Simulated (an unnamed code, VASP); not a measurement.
**CaAu5: VASP beside the unnamed code**

```
CELL_PARAMETERS angstrom
0.00000 3.87350 3.87350
3.87350 0.00000 3.87350
3.87350 3.87350 0.00000
ATOMIC_POSITIONS crystal
Ca 0.00000 0.00000 0.00000
Au 0.75000 0.75000 0.75000
Au 0.37500 0.87500 0.37500
Au 0.37500 0.37500 0.87500
Au 0.37500 0.37500 0.37500
Au 0.87500 0.37500 0.37500
```

Alike in both runs: task relaxation of cell and atoms; functional PBEsol; k mesh 8 × 8 × 8; occupations gaussian, width 0.1 eV; no spin polarisation.

|  | VASP | unnamed code |
| --- | --- | --- |
| version | VASP 6.6.1 | unnamed code |
| potentials or method | VASP PAW PBE potentials, release 64 (Ca_sv, Au) | scalar-relativistic, plane waves, PAW |
| plane-wave cutoff (eV) | 600 | 420 |
| valence electrons in the cell | 65 | 105 |

The unnamed code gave:

```
gap on the k mesh at the Fermi level, each at its own relaxed structure (eV)  : none
relaxed volume (Å³/atom)                                                      : 19.17
relaxed length of the cell vector where the two differ most in proportion (Å) : 5.459
```

Which values does VASP return?

gap on the k mesh at the Fermi level, each at its own relaxed structure (eV): none; relaxed volume (Å³/atom): 19.15; relaxed length of the cell vector where the two differ most in proportion (Å): 5.457.

VASP's potentials were made for PBE, not for PBEsol. A gap of «none» marks a metal or a gap that the smearing closes. VASP's potentials hold 65 valence electrons a cell and the unnamed code's 105, so a difference there can come from the potentials and not from the codes.

Spin-orbit coupling is off throughout.

Run times:

|  | VASP | unnamed code |
| --- | --- | --- |
| wall time | not given | 92 s |
| run on | 1 core | 1 thread |
| processor | Intel Xeon 6975P-C (Granite Rapids) | Arm Neoverse V1 |
| launch command | `mpirun -np 1 vasp_std > vasp.out` | `dft run input.yaml --threads 1 --pin off --max-ram 2560MiB --backend cpu --events-out ev --progress --plain --runs-dir out` |

Each time is that of a single run on a shared host, so it is rough. The unnamed code's time covers its whole relaxation, of 4 steps. The unnamed code was a development build. These times show the scale of the cost.
